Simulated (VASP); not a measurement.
Input of a VASP 6.6.1 run:

The input INCAR:

```
SYSTEM = TaAl2O5
PREC     = Accurate       ! precision mode
ENCUT    = 600            ! plane-wave cutoff, eV
EDIFF    = 1E-6           ! SCF threshold, eV
ISMEAR   = 0              ! smearing method
SIGMA    = 0.15           ! smearing width, eV
LREAL    = .False.        ! projectors in reciprocal space
LASPH    = .True.         ! aspherical terms in the spheres
NELM     = 120            ! most SCF steps
ALGO     = Normal         ! electronic algorithm
ISIF     = 2              ! what is computed and relaxed
LWAVE    = .False.        ! write WAVECAR
LCHARG   = .False.        ! write CHGCAR
GGA      = PE             ! functional
NBANDS   = 34             ! bands
GGA_COMPAT= .False.
```

The input KPOINTS:

```
regular mesh
0
Gamma
  4 3 2
  0 0 0
```

Contents of POSCAR:

```
TaAl2O5
1.0
    2.8459342950      0.0000000000      0.0000000000
    0.0000000000      4.1620227004      0.0000000000
    0.0000000000      0.0000000000      7.9173225170
Ta Al O
1 2 5
Direct
    0.0000000000      0.5000000000      0.5000000000
    0.5000000000      0.5000000000      0.1509812860
    0.5000000000      0.5000000000      0.8490187140
    0.5000000000      0.2450895687      0.6553322317
    0.5000000000      0.2450895687      0.3446677683
    0.5000000000      0.7549104313      0.3446677683
    0.5000000000      0.7549104313      0.6553322317
    0.5000000000      0.0000000000      0.0000000000
```

Potentials or basis: VASP PAW PBE potentials, release 64 (Ta_pv, Al, O).

Command:

```bash
$ cat potpaw_PBE.64/Ta_pv/POTCAR potpaw_PBE.64/Al/POTCAR potpaw_PBE.64/O/POTCAR > POTCAR
$ mpirun -np 1 vasp_std > vasp.out
```

(1) Estimate the band gap on the k mesh.

(2) What does it give for the largest force?

(3) What does it give for the pressure?

Results:

(1) zero (an odd number of electrons rules out a gap without spin polarisation).

(2) 0.071 eV/Å.

(3) 0.3 GPa.

Caveat: the k points lie up to 0.55 Å⁻¹ apart, too coarse for converged energies and pressures of a metal; spin-orbit coupling is left out, which moves the levels of the heavy elements; an odd number of electrons without spin polarisation forces a metal; a magnetic or distorted state may lie lower.

The PBE single point behind this (8 atoms in its input) took 46 s of wall time on one MPI rank of Intel Xeon (Emerald Rapids). The host was shared with other jobs.
